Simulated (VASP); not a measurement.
Crystal: Ir2Rh3.

```xyz
10
Lattice="2.7178 0.0000 0.0000 -1.3589 2.3537 0.0000 0.0000 0.0000 21.6117" Properties=species:S:1:pos:R:3 pbc="T T T"
Ir    0.0000    1.5691    0.0000
Ir    1.3589    0.7846    6.4835
Ir    1.3589    0.7846   10.8058
Ir    1.3589    0.7846   15.1282
Rh    0.0000    1.5691   17.2893
Rh    0.0000    1.5691    4.3223
Rh    0.0000    1.5691    8.6447
Rh    0.0000    1.5691   12.9670
Rh    1.3589    0.7846   19.4505
Rh    1.3589    0.7846    2.1612
```

- Program: VASP 6.6.1
- Task: relaxation of cell and atoms
- Functional: PBE
- Potentials or basis: VASP PAW PBE potentials, release 64 (Ir, Rh_pv)
- Cutoff: 600 eV
- k mesh: 6 × 6 × 1
- Occupations: gaussian, width 0.1 eV
- Spin: no spin polarisation

At the start: pressure 11.0 GPa; volume 13.82 Å³/atom.

Problem. How do energy, volume and symmetry change on relaxing?

Solution. Over 6 steps the energy falls by 16.7 meV/atom and the volume is 14.31 Å³/atom (+3.5 %); space group P-6m2 (No. 187, to 0.1 Å) before and after.

Step by step:
| step | energy change (eV) | largest force (eV/Å) | pressure (GPa) | volume (Å³) |
| --- | --- | --- | --- | --- |
| 1 | 0.0000 | 0.1851 | 10.95 | 138.25 |
| 2 | 0.9860 | 0.2548 | -22.27 | 158.03 |
| 3 | -0.1627 | 0.1753 | -0.51 | 143.34 |
| 4 | -0.1630 | 0.1744 | -0.09 | 143.13 |
| 5 | -0.1668 | 0.0488 | 0.02 | 143.11 |
| 6 | -0.1669 | 0.0280 | 0.04 | 143.10 |

Final structure:
```
CELL_PARAMETERS angstrom
2.74557 0.00000 0.00000
-1.37279 2.37773 0.00000
0.00000 0.00000 21.92059
ATOMIC_POSITIONS crystal
Ir 0.33333 0.66667 0.00000
Ir 0.66667 0.33333 0.29962
Ir 0.66667 0.33333 0.50000
Ir 0.66667 0.33333 0.70038
Rh 0.33333 0.66667 0.79951
Rh 0.33333 0.66667 0.20049
Rh 0.33333 0.66667 0.40003
Rh 0.33333 0.66667 0.59997
Rh 0.66667 0.33333 0.90049
Rh 0.66667 0.33333 0.09951
```

Caveat: the k points lie up to 0.44 Å⁻¹ apart in the final cell, too coarse for converged energies and pressures of a metal.

The PBE cell relaxation behind this (10 atoms in its input) needed 10 min on one MPI rank of Intel Xeon 6975P-C (Granite Rapids). The command was `mpirun -np 1 vasp_std > vasp.out`. The host was shared with other jobs, which can slow a run.
